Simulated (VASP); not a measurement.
Wanted: the native input for a VASP 6.6.1 run.

```
Task                   : single point
Functional             : PBE
Potentials or basis    : VASP PAW PBE potentials, release 64 (La)
Cutoff                 : 500 eV
k mesh                 : 14 × 14 × 8
Occupations            : gaussian, width 0.05 eV
Spin                   : non-collinear spin, zero start, spin-orbit coupling
Starting moments       : [[0.0, 0.0, 0.0], [0.0, 0.0, 0.0]] μB
Dipole correction      : no
Further INCAR settings : ALGO = Normal; EDIFF = 1e-06; NBANDS = 34
```

The structure of La lies in POSCAR:

```
La
1.0
    3.7559872300      0.0000000000      0.0000000000
   -1.8779936150      3.2527803575      0.0000000000
    0.0000000000      0.0000000000      6.1347791423
La
2
Direct
    0.3333333333      0.6666666667      0.7500000000
    0.6666666667      0.3333333333      0.2500000000
```

One way to write it, as run:

INCAR

```
ALGO     = Normal         # electronic algorithm
EDIFF    = 1E-6           # SCF threshold, eV
ENCUT    = 500            # plane-wave cutoff, eV
GGA      = PE             # functional
GGA_COMPAT= False        
ISIF     = 2              # what is computed and relaxed
ISMEAR   = 0              # smearing method
LASPH    = True           # aspherical terms in the spheres
LCHARG   = True           # write CHGCAR
LMAXMIX  = 6              # l up to which the mixer works
LNONCOLLINEAR= True           # non-collinear magnetism
LORBIT   = 11             # projections on sites
LORBMOM  = True         
LREAL    = False          # projectors in reciprocal space
LSORBIT  = True           # spin-orbit coupling
LVHAR    = True         
LWAVE    = False          # write WAVECAR
MAGMOM   = 0 0 0 0 0 0    # initial moments
NBANDS   = 34             # bands
NELM     = 200            # most SCF steps
PREC     = Accurate       # precision mode
SIGMA    = 0.05           # smearing width, eV
```

KPOINTS

```
k-points
0
Gamma
  14 14 8
```

Potentials or basis: VASP PAW PBE potentials, release 64 (La).

Command:

```bash
$ cat potpaw_PBE.64/La/POTCAR > POTCAR
$ mpirun -np 1 vasp_ncl > vasp.out
```

It gave:

```json
{"Pressure": "0.0 GPa", "Net moment": "0.00 μB per cell", "Valence electrons inside the program's atomic spheres": "La 8.59"}
```

Run time: 29 min on 1 thread of Intel Xeon 8259CL, on a shared host, peak memory 0.62 GiB.
